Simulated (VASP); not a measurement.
# MnSe2 (R-3m) in VASP: single point with LDA+U

Aim: the single point of MnSe2 with LDA+U.

All numbers are computed with VASP 6.6.1; they aren't measurements. Logs are shortened: lines on timing, memory, paths and dates and some standing lists are left out, and cuts for length are marked.

## Step 1: The cell of the first run

It takes space group R-3m (No. 166, trigonal). The conventional cell has a = 3.688 Å, b = 3.688 Å, c = 16.725 Å, α = 90.00°, β = 90.00°, γ = 120.00°. Mn (site symmetry -3m) has 6 Se at 2.53 Å within 3.3 Å. Within 3.3 Å of Se (site symmetry 3m) lie 3 Mn at 2.53 Å.

## Step 2: Single point, LDA+U, collinear spin, ferromagnetic start

Input file INCAR:

```
SYSTEM = MnSe2
  PREC = Accurate
  ENCUT = 500
  EDIFF = 1E-6
  ISMEAR = 0
  SIGMA = 0.05
  LREAL = .False.
  LASPH = .True.
  NELM = 200
  ALGO = Normal
  ISIF = 2
  LWAVE = .False.
  LCHARG = .True.
  ISPIN = 2
  MAGMOM = 0.75 0 0
  LORBIT = 11
  NUPDOWN = 0.75
  LMAXMIX = 4
  LDAU = .True.
  LDAUTYPE = 2
  LDAUL = 2 -1
  LDAUU = 3 0
  LDAUJ = 0 0
  LDAUPRINT = 1
  LELF = .True.
  LVHAR = .True.
  NBANDS = 24
  GGA_COMPAT = .False.
```

Input file KPOINTS:

```
regular mesh
0
Gamma
  6 6 6
  0 0 0
```

Input file POSCAR:

```
MnSe2
1.0
    1.8439358300      1.0645968500      5.5749124800
   -1.8439358300      1.0645968500      5.5749124800
    0.0000000000     -2.1291937000      5.5749124800
Mn Se
1 2
Direct
    0.0000000000      0.0000000000      0.0000000000
    0.2520000000      0.2520000000      0.2520000000
    0.7480000000      0.7480000000      0.7480000000
```

Potentials or basis: VASP PAW LDA potentials, release 64 (Mn_pv, Se).

Run with:

```bash
cat potpaw_LDA.64/Mn_pv/POTCAR potpaw_LDA.64/Se/POTCAR > POTCAR
mpirun -np 1 vasp_std > vasp.out
```

OUTCAR:

```text
SYSTEM = MnSe2
   PREC = Accurate
   ENCUT = 500
   EDIFF = 1E-6
   ISMEAR = 0
   LREAL = .False.
   LASPH = .True.
   NELM = 200
   ISIF = 2
   ISPIN = 2
   LORBIT = 11
   NUPDOWN = 0.75

 ion  position               nearest neighbor table
   1  0.000  0.000  0.000-   3 2.53   3 2.53   2 2.53   2 2.53   3 2.53   2 2.53
   2  0.252  0.252  0.252-   1 2.53   1 2.53   1 2.53
   3  0.748  0.748  0.748-   1 2.53   1 2.53   1 2.53

  LATTYP: Found a trigonal (rhomboedric) cell.
 ALAT       =     5.9676724908
 COS(alpha) =     0.8090535265

  Lattice vectors:

 A1 = (   1.8439358300,   1.0645968500,   5.5749124800)
 A2 = (  -1.8439358300,   1.0645968500,   5.5749124800)
 A3 = (   0.0000000000,  -2.1291937000,   5.5749124800)

Analysis of symmetry for initial positions (statically):
=====================================================================
 Subroutine PRICEL returns:
 Original cell was already a primitive cell.

 Routine SETGRP: Setting up the symmetry group for a
 trigonal (rhombohedral) supercell.

 Subroutine GETGRP returns: Found 12 space group operations
 (whereof 12 operations were pure point group operations)
 out of a pool of 12 trial point group operations.

The static configuration has the point symmetry D_3d.

Analysis of symmetry for dynamics (positions and initial velocities):
=====================================================================
 Subroutine PRICEL returns:
 Original cell was already a primitive cell.

 Routine SETGRP: Setting up the symmetry group for a
 trigonal (rhombohedral) supercell.

 Subroutine GETGRP returns: Found 12 space group operations
 (whereof 12 operations were pure point group operations)
 out of a pool of 12 trial point group operations.

The dynamic configuration has the point symmetry D_3d.

Analysis of structural, dynamic, and magnetic symmetry:
=====================================================================
 Subroutine PRICEL returns:
 Original cell was already a primitive cell.

 Routine SETGRP: Setting up the symmetry group for a
 trigonal (rhombohedral) supercell.

 Subroutine GETGRP returns: Found 12 space group operations
 (whereof 12 operations were pure point group operations)
 out of a pool of 12 trial point group operations.

The overall configuration has the point symmetry D_3d.

 Subroutine INISYM returns: Found 12 space group operations
 (whereof 12 operations are pure point group operations),
 and found     1 'primitive' translations

----------------------------------------------------------------------------------------

                                     Primitive cell

  volume of cell :      65.6629

  direct lattice vectors                    reciprocal lattice vectors
     1.843935830  1.064596850  5.574912480     0.271159111  0.156553785  0.059791671
    -1.843935830  1.064596850  5.574912480    -0.271159111  0.156553785  0.059791671
     0.000000000 -2.129193700  5.574912480     0.000000000 -0.313107571  0.059791671

  length of vectors
     5.967672491  5.967672491  5.967672492     0.318765423  0.318765423  0.318765423

  position of ions in fractional coordinates (direct lattice)
     0.000000000  0.000000000  0.000000000
     0.252000000  0.252000000  0.252000000
     0.748000000  0.748000000  0.748000000

  ion indices of the primitive-cell ions
   primitive index   ion index
                 1           1
                 2           2
                 3           3

----------------------------------------------------------------------------------------

 KPOINTS: regular mesh

Automatic generation of k-mesh.
 Grid dimensions read from file:
 generate k-points for:    6    6    6

 Generating k-lattice:

  Cartesian coordinates                     Fractional coordinates (reciprocal lattice)
     0.045193185  0.026092298  0.009965279     0.166666667  0.000000000  0.000000000
    -0.045193185  0.026092298  0.009965279     0.000000000  0.166666667  0.000000000
     0.000000000 -0.052184595  0.009965279     0.000000000  0.000000000  0.166666667

  Length of vectors
     0.053127571  0.053127571  0.053127570

  Shift w.r.t. Gamma in fractional coordinates (k-lattice)
     0.000000000  0.000000000  0.000000000

 Subroutine IBZKPT returns following result:
 ===========================================

 Found     32 irreducible k-points:

 Following reciprocal coordinates:
            Coordinates               Weight
  0.000000  0.000000  0.000000      1.000000
  0.166667  0.000000  0.000000      6.000000
  0.333333  0.000000  0.000000      6.000000
  0.500000  0.000000  0.000000      3.000000
  0.166667  0.166667  0.000000      6.000000
  0.333333  0.166667  0.000000     12.000000
[... 16 lines left out ...]
  0.500000  0.500000  0.166667      6.000000
 -0.333333  0.500000  0.166667     12.000000
 [... further k-points ...]
   k-points           NKPTS =     32   k-points in BZ     NKDIM =     32   number of bands    NBANDS=     24
   number of dos      NEDOS =    301   number of ions     NIONS =      3
   total plane-waves  NPLWV = 110592
   dimension x,y,z NGX =    48 NGY =   48 NGZ =   48
   dimension x,y,z NGXF=    96 NGYF=   96 NGZF=   96
   ions per type =               1   2
   NGX,Y,Z   is equivalent  to a cutoff of  13.37, 13.37, 13.37 a.u.
   NGXF,Y,Z  is equivalent  to a cutoff of  26.74, 26.74, 26.74 a.u.
 SYSTEM =  MnSe2
   PREC   = accura    normal or accurate (medium, high low for compatibility)
   ISTART =      0    job   : 0-new  1-cont  2-samecut
   ICHARG =      2    charge: 1-file 2-atom 10-const
   ISPIN  =      2    spin polarized calculation?
   LNONCOLLINEAR =      F non collinear calculations
   LSORBIT =      F    spin-orbit coupling
   LASPH  =      T    aspherical Exc in radial PAW
   ENCUT  =  500.0 eV  36.75 Ry    6.06 a.u.  10.88 10.88 10.88*2*pi/ulx,y,z
   NELM   =    200;   NELMIN=  2; NELMDL= -5     # of ELM steps
   EDIFF  = 0.1E-05   stopping-criterion for ELM
   LREAL  =      F    real-space projection
   EDIFFG = 0.1E-04   stopping-criterion for IOM
   NSW    =      0    number of steps for IOM
   IBRION =     -1    ionic relax: 0-MD 1-quasi-New 2-CG
   NFREE  =      0    steps in history (QN), initial steepest desc. (CG)
   ISIF   =      2    stress and relaxation
   ISYM   =      2    0-nonsym 1-usesym 2-fastsym
   POTIM  = 0.5000    time-step for ionic-motion
   TEBEG  =    0.0;   TEEND  =   0.0 temperature during run
   PSTRESS=    0.0 pullay stress
   NELECT =      25.0000    total number of electrons
   NUPDOWN=       0.7500    fix difference up-down
   EMIN   =  10.00;   EMAX   =-10.00  energy-range for DOS
   EFERMI =   0.00;   METHOD = LEGACY
   ISMEAR =     0;   SIGMA  =   0.05  broadening in eV -4-tet -1-fermi 0-gaus
   EFERMI_NEDOS =   21; number of points for ismear=-14 and -15
   IALGO  =     38    algorithm
   IMIX   =      4    mixing-type and parameters
     AMIX     =   0.40;   BMIX     =  1.00
     AMIX_MAG =   1.60;   BMIX_MAG =  1.00
  volume/ion in A,a.u.               =      21.89       147.71
  Fermi-wavevector in a.u.,A,eV,Ry     =   1.186537  2.242230 19.155246  1.407871
  Thomas-Fermi vector in A             =   2.322708
   LORBIT       =     11    0 simple, 1 ext, 2 COOP (PROOUT), +10 PAW based schemes
 LDA+U is selected, type is set to LDAUTYPE =  2
   angular momentum for each species LDAUL =     2   -1
   U (eV)           for each species LDAUU =   3.0  0.0
   J (eV)           for each species LDAUJ =   0.0  0.0
   GGA     = CA    functional components
   LHFCALC =     F    Hartree Fock is set to
   AEXX    =    0.0000 exact exchange contribution
   IVDW    =     0    specifies the selected vdW correction
   LEPSILON=     F    determine dielectric tensor
   LRPA    =     F    only Hartree local field effects (RPA)
 spin polarized calculation
 Gauss-broadening in eV      SIGMA  =   0.05
  energy-cutoff  :      500.00
  volume of cell :       65.66
 maximum number of plane-waves:      1684
 NGX is ok and might be reduce to    48

atom =   1  type =  1  l = 2

 onsite density matrix

spin component  1

  0.7893 -0.0000  0.0000 -0.1692  0.0000
 -0.0000  0.6757 -0.0000  0.0000 -0.1692
  0.0000 -0.0000  0.0812  0.0000  0.0000
 -0.1692  0.0000  0.0000  0.6757  0.0000
  0.0000 -0.1692  0.0000  0.0000  0.7893

spin component  2

  0.1965 -0.0000  0.0000  0.1291  0.0000
 -0.0000  0.3469  0.0000  0.0000  0.1291
  0.0000  0.0000  0.8997 -0.0000  0.0000
  0.1291  0.0000 -0.0000  0.3469  0.0000
  0.0000  0.1291  0.0000  0.0000  0.1965

 occupancies and eigenvectors

  o =  0.0812  v = -0.0000 -0.0000  1.0000 -0.0000 -0.0000  0.0000  0.0000  0.0000  0.0000  0.0000      0.0000  0.0000  0.0000  0.0000  0.0000  0.0000  0.0000  0.0000  0.0000  0.0000
  o =  0.1223  v =  0.0000  0.0000  0.0000  0.0000  0.0000  0.8670 -0.0000 -0.0000 -0.4983  0.0000      0.0000  0.0000  0.0000  0.0000  0.0000  0.0000  0.0000  0.0000  0.0000  0.0000
  o =  0.1223  v =  0.0000  0.0000  0.0000  0.0000  0.0000  0.0000  0.4983  0.0000 -0.0000 -0.8670      0.0000  0.0000  0.0000  0.0000  0.0000  0.0000  0.0000  0.0000  0.0000  0.0000
  o =  0.4212  v =  0.0000  0.0000  0.0000  0.0000  0.0000  0.4983  0.0000  0.0000  0.8670  0.0000      0.0000  0.0000  0.0000  0.0000  0.0000  0.0000  0.0000  0.0000  0.0000  0.0000
  o =  0.4212  v =  0.0000  0.0000  0.0000  0.0000  0.0000  0.0000  0.8670 -0.0000 -0.0000  0.4983      0.0000  0.0000  0.0000  0.0000  0.0000  0.0000  0.0000  0.0000  0.0000  0.0000
  o =  0.5540  v =  0.5838  0.0000  0.0000  0.8119  0.0000  0.0000  0.0000  0.0000  0.0000  0.0000      0.0000  0.0000  0.0000  0.0000  0.0000  0.0000  0.0000  0.0000  0.0000  0.0000
  o =  0.5540  v =  0.0000 -0.8119 -0.0000  0.0000 -0.5838  0.0000  0.0000  0.0000  0.0000  0.0000      0.0000  0.0000  0.0000  0.0000  0.0000  0.0000  0.0000  0.0000  0.0000  0.0000
  o =  0.8997  v =  0.0000  0.0000  0.0000  0.0000  0.0000  0.0000 -0.0000 -1.0000  0.0000 -0.0000      0.0000  0.0000  0.0000  0.0000  0.0000  0.0000  0.0000  0.0000  0.0000  0.0000
  o =  0.9110  v = -0.8119  0.0000 -0.0000  0.5838 -0.0000  0.0000  0.0000  0.0000  0.0000  0.0000      0.0000  0.0000  0.0000  0.0000  0.0000  0.0000  0.0000  0.0000  0.0000  0.0000
  o =  0.9110  v =  0.0000  0.5838 -0.0000 -0.0000 -0.8119  0.0000  0.0000  0.0000  0.0000  0.0000      0.0000  0.0000  0.0000  0.0000  0.0000  0.0000  0.0000  0.0000  0.0000  0.0000

 number of electron      25.0000001 magnetization       0.7500000

 Free energy of the ion-electron system (eV)
  ---------------------------------------------------
  ext. energy  EPLUGINS =         0.00000000
  ---------------------------------------------------
  free energy    TOTEN  =       -15.66719423 eV

  energy without entropy =      -15.66452810  energy(sigma->0) =      -15.66586117

 E-fermi :   4.4732     XC(G=0): -10.1705

 val. band max:        4.4636625675   @ k =  -0.3333  -0.3333   0.1667
 cond. band min:       3.8447838786   @ k =   0.5000   0.0000   0.0000
 fundamental gap:     -0.6188786889
 Fermi energy:         3.8196537447

 spin component 1

 k-point     1 :       0.0000    0.0000    0.0000
  band No.  band energies     occupation
      1     -44.9988      1.00000
      2     -44.9988      1.00000
      3     -44.2179      1.00000
      4     -10.0971      1.00000
      5      -8.2472      1.00000
      6      -1.2003      1.00000
[... 637 lines left out ...]
     23      16.0714      0.00000
     24      17.6495      0.00000

 [... further k-points ...]

 spin component 2

 k-point     1 :       0.0000    0.0000    0.0000
  band No.  band energies     occupation
      1     -44.1363      1.00000
      2     -43.5108      1.00000
      3     -43.5108      1.00000
      4     -10.1695      1.00000
      5      -8.3486      1.00000
      6      -1.5077      1.00000
[... 637 lines left out ...]
     23      16.0425      0.00000
     24      17.6630      0.00000

 [... further k-points ...]
[... 5 lines left out ...]
  --------------------------------------------------------------------------------------
  -------------------------------------------------------------------------------------
  Total       -4.8751303     -4.8751303     -2.3324077     -0.0000000     -0.0000000      0.0000000
  in kB     -118.9533073   -118.9533078    -56.9108091     -0.0000000     -0.0000000      0.0000000
  external PRESSURE =     -98.2724748 kB  Pullay stress =       0.0000000 kB

 VOLUME and BASIS-vectors are now :
 -----------------------------------------------------------------------------
  energy-cutoff  :      500.00
  volume of cell :       65.66
      direct lattice vectors                 reciprocal lattice vectors
     1.843935830  1.064596850  5.574912480     0.271159111  0.156553785  0.059791671
    -1.843935830  1.064596850  5.574912480    -0.271159111  0.156553785  0.059791671
     0.000000000 -2.129193700  5.574912480     0.000000000 -0.313107571  0.059791671

 POSITION                                       TOTAL-FORCE (eV/Angst)
 -----------------------------------------------------------------------------------
      0.00000      0.00000      0.00000         0.000000      0.000000      0.000000
      0.00000      0.00000      4.21463         0.000000      0.000000      0.796770
      0.00000      0.00000     12.51010         0.000000     -0.000000     -0.796770
 -----------------------------------------------------------------------------------
    total drift:                               -0.000000      0.000000     -0.000000

  FREE ENERGIE OF THE ION-ELECTRON SYSTEM (eV)
  ---------------------------------------------------
  free  energy   TOTEN  =       -15.6671942322 eV

  energy  without entropy=      -15.6645281024  energy(sigma->0) =      -15.66586117

 total charge

# of ion       s       p       d       tot
------------------------------------------
    1        0.293   6.269   4.973  11.535
    2        1.482   2.261   0.034   3.778
    3        1.482   2.261   0.034   3.778
--------------------------------------------------
tot          3.258  10.791   5.042  19.091

 magnetization (x)

# of ion       s       p       d       tot
------------------------------------------
    1        0.011   0.010   1.024   1.045
    2       -0.002  -0.105   0.000  -0.107
    3       -0.002  -0.105   0.000  -0.107
--------------------------------------------------
tot          0.008  -0.200   1.024   0.832
```

Run time: 7 min. Hardware: 1 thread of Intel Xeon (Emerald Rapids), shared host; peak memory 0.31 GiB.

What came out:

| Property | Result |
| --- | --- |
| Free energy | -15.6672 eV |
| Pressure | -9.8 GPa |
| Largest force | 0.797 eV/Å |
| Net moment | 0.75 μB per cell |
| Site moments | Mn +1.04; Se -0.11 μB |
| Valence electrons inside the program's atomic spheres | Mn 11.54; Se 3.78 |

Forces in eV/Å, atoms in the order of the input:
```
Mn   0.000  0.000  0.000
Se   0.000  0.000  0.797
Se   0.000  0.000 -0.797
```

Eigenvalues of the final occupation matrices:
| site | spin | trace | eigenvalues |
| --- | --- | --- | --- |
| site 1 d | 1 | 3.01 | 0.08 0.55 0.55 0.91 0.91 |
| site 1 d | 2 | 1.99 | 0.12 0.12 0.42 0.42 0.90 |

Caveat: the stress differs along the axes, from -12 to -6 GPa; the total moment is fixed, so each spin has its own Fermi level and the state may be an excited one; a cell with one magnetic atom can't hold antiferromagnetic order, which such compounds often take. The state reached can hang on the start; a lower one may exist.
